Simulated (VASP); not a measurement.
# Co (Pm-3m) in VASP: further runs

Runs on Co. Level: LDA. Tasks: single point.

Program: VASP 6.6.1. These are calculated values, not measurements. Logs are shortened: lines on timing, memory, paths and dates and some standing lists are left out, and cuts for length are marked.

## Step 1: The cell of the first run

Symmetry: Pm-3m, No. 221, cubic system. The conventional cell has a = 2.310 Å, b = 2.310 Å, c = 2.310 Å, α = 90.00°, β = 90.00°, γ = 90.00°. Co (site symmetry m-3m) has 6 Co at 2.31 Å within 3.1 Å.

This isn't the form of Co at room conditions, which is hcp.

## Step 2: Single point, LDA (12.33 Å³/atom)

Input file INCAR:

```
  ALGO = Normal
  EDIFF = 1E-6
  ENCUT = 520
  ISIF = 2
  ISMEAR = -1
  LASPH = True
  LCHARG = False
  LREAL = False
  LWAVE = False
  NBANDS = 10
  NELM = 60
  PREC = Accurate
  SIGMA = 0.1
```

Input file KPOINTS:

```
k-points
0
Gamma
  16 16 16
```

Input file POSCAR:

```
Co
1.0
    2.3104227057      0.0000000000      0.0000000000
    0.0000000000      2.3104227057      0.0000000000
    0.0000000000      0.0000000000      2.3104227057
Co
1
Direct
    0.0000000000      0.0000000000      0.0000000000
```

Potentials or basis: VASP PAW LDA potentials, release 64 (Co).

Launch:

```bash
> cat potpaw_LDA.64/Co/POTCAR > POTCAR
> mpirun -np 1 vasp_std > vasp.out
```

OUTCAR:

```text
EDIFF = 1E-6
   ENCUT = 520
   ISIF = 2
   ISMEAR = -1
   LASPH = True
   LREAL = False
   NELM = 60
   PREC = Accurate

 ion  position               nearest neighbor table
   1  0.000  0.000  0.000-

  LATTYP: Found a simple cubic cell.
 ALAT       =     2.3104227057

  Lattice vectors:

 A1 = (   2.3104227057,   0.0000000000,   0.0000000000)
 A2 = (   0.0000000000,   2.3104227057,   0.0000000000)
 A3 = (   0.0000000000,   0.0000000000,   2.3104227057)

Analysis of symmetry for initial positions (statically):
=====================================================================
 Subroutine PRICEL returns:
 Original cell was already a primitive cell.

 Routine SETGRP: Setting up the symmetry group for a
 simple cubic supercell.

 Subroutine GETGRP returns: Found 48 space group operations
 (whereof 48 operations were pure point group operations)
 out of a pool of 48 trial point group operations.

The static configuration has the point symmetry O_h .

Analysis of symmetry for dynamics (positions and initial velocities):
=====================================================================
 Subroutine PRICEL returns:
 Original cell was already a primitive cell.

 Routine SETGRP: Setting up the symmetry group for a
 simple cubic supercell.

 Subroutine GETGRP returns: Found 48 space group operations
 (whereof 48 operations were pure point group operations)
 out of a pool of 48 trial point group operations.

The dynamic configuration has the point symmetry O_h .

 Subroutine INISYM returns: Found 48 space group operations
 (whereof 48 operations are pure point group operations),
 and found     1 'primitive' translations

----------------------------------------------------------------------------------------

                                     Primitive cell

  volume of cell :      12.3332

  direct lattice vectors                    reciprocal lattice vectors
     2.310422706  0.000000000  0.000000000     0.432821231  0.000000000  0.000000000
     0.000000000  2.310422706  0.000000000     0.000000000  0.432821231  0.000000000
     0.000000000  0.000000000  2.310422706     0.000000000  0.000000000  0.432821231

  length of vectors
     2.310422706  2.310422706  2.310422706     0.432821231  0.432821231  0.432821231

  position of ions in fractional coordinates (direct lattice)
     0.000000000  0.000000000  0.000000000

  ion indices of the primitive-cell ions
   primitive index   ion index
                 1           1

----------------------------------------------------------------------------------------

 KPOINTS: k-points

Automatic generation of k-mesh.
 Grid dimensions read from file:
 generate k-points for:   16   16   16

 Generating k-lattice:

  Cartesian coordinates                     Fractional coordinates (reciprocal lattice)
     0.027051327  0.000000000  0.000000000     0.062500000  0.000000000  0.000000000
     0.000000000  0.027051327  0.000000000     0.000000000  0.062500000  0.000000000
     0.000000000  0.000000000  0.027051327     0.000000000  0.000000000  0.062500000

  Length of vectors
     0.027051327  0.027051327  0.027051327

  Shift w.r.t. Gamma in fractional coordinates (k-lattice)
     0.000000000  0.000000000  0.000000000

 Subroutine IBZKPT returns following result:
 ===========================================

 Found    165 irreducible k-points:

 Following reciprocal coordinates:
            Coordinates               Weight
  0.000000  0.000000  0.000000      1.000000
  0.062500  0.000000  0.000000      6.000000
  0.125000  0.000000  0.000000      6.000000
  0.187500  0.000000  0.000000      6.000000
  0.250000  0.000000  0.000000      6.000000
  0.312500  0.000000  0.000000      6.000000
[... 16 lines left out ...]
  0.437500  0.125000  0.000000     24.000000
  0.500000  0.125000  0.000000     12.000000
 [... further k-points ...]
   k-points           NKPTS =    165   k-points in BZ     NKDIM =    165   number of bands    NBANDS=     10
   number of dos      NEDOS =    301   number of ions     NIONS =      1
   total plane-waves  NPLWV =   5832
   dimension x,y,z NGX =    18 NGY =   18 NGZ =   18
   dimension x,y,z NGXF=    36 NGYF=   36 NGZF=   36
   ions per type =               1
   NGX,Y,Z   is equivalent  to a cutoff of  12.95, 12.95, 12.95 a.u.
   NGXF,Y,Z  is equivalent  to a cutoff of  25.90, 25.90, 25.90 a.u.
 SYSTEM =  unknown system
   PREC   = accura    normal or accurate (medium, high low for compatibility)
   ISTART =      0    job   : 0-new  1-cont  2-samecut
   ICHARG =      2    charge: 1-file 2-atom 10-const
   ISPIN  =      1    spin polarized calculation?
   LNONCOLLINEAR =      F non collinear calculations
   LSORBIT =      F    spin-orbit coupling
   LASPH  =      T    aspherical Exc in radial PAW
   ENCUT  =  520.0 eV  38.22 Ry    6.18 a.u.   4.30  4.30  4.30*2*pi/ulx,y,z
   NELM   =     60;   NELMIN=  2; NELMDL= -5     # of ELM steps
   EDIFF  = 0.1E-05   stopping-criterion for ELM
   LREAL  =      F    real-space projection
   EDIFFG = 0.1E-04   stopping-criterion for IOM
   NSW    =      0    number of steps for IOM
   IBRION =     -1    ionic relax: 0-MD 1-quasi-New 2-CG
   NFREE  =      0    steps in history (QN), initial steepest desc. (CG)
   ISIF   =      2    stress and relaxation
   ISYM   =      2    0-nonsym 1-usesym 2-fastsym
   POTIM  = 0.5000    time-step for ionic-motion
   TEBEG  =    0.0;   TEEND  =   0.0 temperature during run
   PSTRESS=    0.0 pullay stress
   NELECT =       9.0000    total number of electrons
   NUPDOWN=      -1.0000    fix difference up-down
   EMIN   =  10.00;   EMAX   =-10.00  energy-range for DOS
   EFERMI =   0.00;   METHOD = LEGACY
   ISMEAR =    -1;   SIGMA  =   0.10  broadening in eV -4-tet -1-fermi 0-gaus
   EFERMI_NEDOS =   21; number of points for ismear=-14 and -15
   IALGO  =     38    algorithm
   IMIX   =      4    mixing-type and parameters
     AMIX     =   0.40;   BMIX     =  1.00
     AMIX_MAG =   1.60;   BMIX_MAG =  1.00
  volume/ion in A,a.u.               =      12.33        83.23
  Fermi-wavevector in a.u.,A,eV,Ry     =   1.473887  2.785243 29.556524  2.172343
  Thomas-Fermi vector in A             =   2.588726
   LORBIT       =      0    0 simple, 1 ext, 2 COOP (PROOUT), +10 PAW based schemes
   GGA     = CA    functional components
   LHFCALC =     F    Hartree Fock is set to
   AEXX    =    0.0000 exact exchange contribution
   IVDW    =     0    specifies the selected vdW correction
   LEPSILON=     F    determine dielectric tensor
   LRPA    =     F    only Hartree local field effects (RPA)
 non-spin polarized calculation
  energy-cutoff  :      520.00
  volume of cell :       12.33
 maximum number of plane-waves:       344
 NGX is ok and might be reduce to    18
   NGX =  9   NGY =  9   NGZ =  9

 number of electron       9.0000012 magnetization

 Free energy of the ion-electron system (eV)
  ---------------------------------------------------
  ext. energy  EPLUGINS =         0.00000000
  ---------------------------------------------------
  free energy    TOTEN  =        -7.10515162 eV

  energy without entropy =       -7.00667581  energy(sigma->0) =       -7.05591372

 E-fermi :   8.1625     XC(G=0): -12.9011

 val. band max:        8.1622868282   @ k =   0.4375   0.1875   0.1250
 cond. band min:       8.1654442372   @ k =   0.1875   0.0625   0.0625
 fundamental gap:      0.0031574091
 Fermi energy:         8.1625030737

 k-point     1 :       0.0000    0.0000    0.0000
  band No.  band energies     occupation
      1       0.2147      2.00000
      2       4.7252      2.00000
      3       4.7252      2.00000
      4       8.6266      0.01912
      5       8.6266      0.01912
      6       8.6266      0.01912
      7      27.9625      0.00000
      8      27.9625      0.00000
      9      27.9625      0.00000
     10      32.0250      0.00000

 k-point     2 :       0.0625    0.0000    0.0000
  band No.  band energies     occupation
      1       0.3338      2.00000
      2       4.7439      2.00000
      3       4.7859      2.00000
      4       8.5735      0.03227
      5       8.5735      0.03227
      6       8.6308      0.01834
      7      26.4783      0.00000
      8      28.1283      0.00000
      9      28.1283      0.00000
     10      32.0313      0.00000

 k-point     3 :       0.1250    0.0000    0.0000
  band No.  band energies     occupation
      1       0.6841      2.00000
      2       4.7975      2.00000
      3       4.9631      2.00000
      4       8.4251      0.13493
      5       8.4251      0.13493
      6       8.6428      0.01628
      7      23.9396      0.00000
      8      28.6155      0.00000
      9      28.6155      0.00000
     10      32.0504      0.00000

 k-point     4 :       0.1875    0.0000    0.0000
  band No.  band energies     occupation
      1       1.2440      2.00000
      2       4.8786      2.00000
      3       5.2430      2.00000
      4       8.2097      0.76837
      5       8.2097      0.76837
      6       8.6608      0.01362
      7      21.3513      0.00000
      8      29.3966      0.00000
      9      29.3966      0.00000
     10      32.0816      0.00000
[... 222 lines left out ...]
 k-point    22 :       0.3750    0.1250    0.0000
  band No.  band energies     occupation
      1       3.9446      2.00000
      2       5.3613      2.00000
      3       6.1649      2.00000
      4       7.5705      1.99464
      5       7.9726      1.73958
      6       8.5443      0.04300
      7      15.0605      0.00000
      8      27.9139      0.00000
      9      33.4771      0.00000
     10      33.7145      0.00000

 k-point    23 :       0.4375    0.1250    0.0000
  band No.  band energies     occupation
      1       4.5401      2.00000
      2       5.4515      2.00000
      3       6.0577      2.00000
      4       7.4470      1.99844
      5       8.5091      0.06060
      6       8.5587      0.03733
      7      13.5137      0.00000
      8      29.0149      0.00000
      9      32.5404      0.00000
     10      34.1678      0.00000

 k-point    24 :       0.5000    0.1250    0.0000
  band No.  band energies     occupation
      1       4.7784      2.00000
      2       5.5119      2.00000
      3       5.9476      2.00000
      4       7.4041      1.99898
      5       8.5638      0.03551
      6       8.8441      0.00219
      7      12.8503      0.00000
      8      29.6919      0.00000
      9      31.7854      0.00000
     10      34.1551      0.00000

 [... further k-points ...]

------------------------ aborting loop because EDIFF is reached ----------------------------------------

  FORCE on cell =-STRESS in cart. coord.  units (eV):
  Direction    XX          YY          ZZ          XY          YZ          ZX
  --------------------------------------------------------------------------------------
  -------------------------------------------------------------------------------------
  Total       -1.5597752     -1.5597752     -1.5597752     -0.0000000     -0.0000000      0.0000000
  in kB     -202.6274481   -202.6274481   -202.6274481     -0.0000000     -0.0000000      0.0000000
  external PRESSURE =    -202.6274481 kB  Pullay stress =       0.0000000 kB

 VOLUME and BASIS-vectors are now :
 -----------------------------------------------------------------------------
  energy-cutoff  :      520.00
  volume of cell :       12.33
      direct lattice vectors                 reciprocal lattice vectors
     2.310422706  0.000000000  0.000000000     0.432821231  0.000000000  0.000000000
     0.000000000  2.310422706  0.000000000     0.000000000  0.432821231  0.000000000
     0.000000000  0.000000000  2.310422706     0.000000000  0.000000000  0.432821231

 POSITION                                       TOTAL-FORCE (eV/Angst)
 -----------------------------------------------------------------------------------
      0.00000      0.00000      0.00000         0.000000      0.000000      0.000000
 -----------------------------------------------------------------------------------
    total drift:                               -0.000000      0.000000      0.000000

  FREE ENERGIE OF THE ION-ELECTRON SYSTEM (eV)
  ---------------------------------------------------
  free  energy   TOTEN  =        -7.1051516228 eV

  energy  without entropy=       -7.0066758106  energy(sigma->0) =       -7.05591372
```

It took 24 s on 1 thread of Intel Xeon 8259CL, shared host; peak memory 0.13 GiB.

Results:

```
Free energy            : -7.1052 eV
Pressure               : -20.3 GPa
Band gap on the k mesh : zero (an odd number of electrons rules out a gap without spin polarisation)
```

Levels at points of the mesh, in eV from the Fermi level:
```tsv
k point	band 1	band 2	band 3	band 4	band 5	band 6	band 7	band 8
(0.00, 0.00, 0.00)	-7.95	-3.44	-3.44	0.46	0.46	0.46	19.80	19.80
(0.50, 0.00, 0.00)	-3.75	-2.93	-0.98	-0.80	-0.80	0.58	4.64	24.11
(0.50, 0.50, 0.00)	-4.17	-2.50	-0.54	-0.54	1.32	5.46	5.46	11.91
(0.50, 0.50, 0.50)	-3.07	-3.07	-3.07	1.39	1.39	12.36	12.36	12.36
```

Caveat: the cell stands under tension; the run has no spin polarisation.

## Step 3: Single point, LDA, non-collinear spin, zero start, spin-orbit coupling

This run uses another cell than the first one, of 11.01 Å³/atom.

Input file INCAR:

```
SYSTEM = Co
PREC = Accurate
ENCUT = 520
EDIFF = 1E-6
ISMEAR = -1
SIGMA = 0.1
LREAL = .FALSE.
LASPH = .TRUE.
NELM = 150
ALGO = Normal
ISIF = 2
LWAVE = .FALSE.
LCHARG = .FALSE.
LNONCOLLINEAR = .TRUE.
MAGMOM = 0 0 0
LORBIT = 11
LSORBIT = .TRUE.
GGA_COMPAT = .FALSE.
LORBMOM = .TRUE.
LMAXMIX = 4
NBANDS = 20
```

Input file KPOINTS:

```
regular mesh
0
G
  14 14 14
  0 0 0
```

Input file POSCAR:

```
Co
1.0
    2.2247716226      0.0000000000      0.0000000000
    0.0000000000      2.2247716226      0.0000000000
    0.0000000000      0.0000000000      2.2247716226
Co
1
Direct
    0.0000000000      0.0000000000      0.0000000000
```

Potentials or basis: VASP PAW LDA potentials, release 64 (Co).

Launch:

```bash
> cat potpaw_LDA.64/Co/POTCAR > POTCAR
> mpirun -np 1 vasp_ncl > vasp.out
```

Run time: 88 s. Hardware: 1 thread of Intel Xeon 8259CL, shared host; peak memory 0.16 GiB.

The run converged. Its results:

| Quantity | Value |
| --- | --- |
| Free energy | -7.2135 eV |
| Pressure | -0.9 GPa |
| Net moment | 0.00 μB per cell |
| Valence electrons inside the program's atomic spheres | Co 8.45 |

Moments on the atoms (μB; x, y, z):
```
Co  0.00 0.00 0.00
```
